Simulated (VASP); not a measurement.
PbS, 2 atoms in the cell. It takes space group Fm-3m (No. 225, cubic). The conventional cell has a = 5.920 Å, b = 5.920 Å, c = 5.920 Å, α = 90.00°, β = 90.00°, γ = 90.00°. Pb (site symmetry m-3m) has 6 S at 2.96 Å within 3.9 Å. Within 3.9 Å of S (site symmetry m-3m) lie 6 Pb at 2.96 Å. 

| Item | Value |
| --- | --- |
| Program | VASP 6.6.1 |
| Task | single point |
| Functional | LDA |
| Potentials or basis | VASP PAW LDA potentials, release 64 (Pb_d, S) |
| Cutoff | 500 eV |
| k mesh | 6 × 6 × 6 |
| Occupations | gaussian, width 0.1 eV |
| Spin | no spin polarisation |
| Dipole correction | no |
| Further INCAR settings | ALGO = Normal; EDIFF = 1e-06; NBANDS = 17 |

Potentials or basis: VASP PAW LDA potentials, release 64 (Pb_d, S).

Run with:

```bash
$ cat potpaw_LDA.64/Pb_d/POTCAR potpaw_LDA.64/S/POTCAR > POTCAR
$ mpirun -np 1 vasp_std > vasp.out
```

Hardware: 1 thread of Intel(R) Xeon(R) Processor (Emerald Rapids), with other jobs on the host.

**Question.** Estimate the wall time of this run.

**Answer.** Run time: 10 s on 1 thread of Intel(R) Xeon(R) Processor (Emerald Rapids), on a shared host, peak memory 0.16 GiB. Counts: scf iterations 12, k points 16.
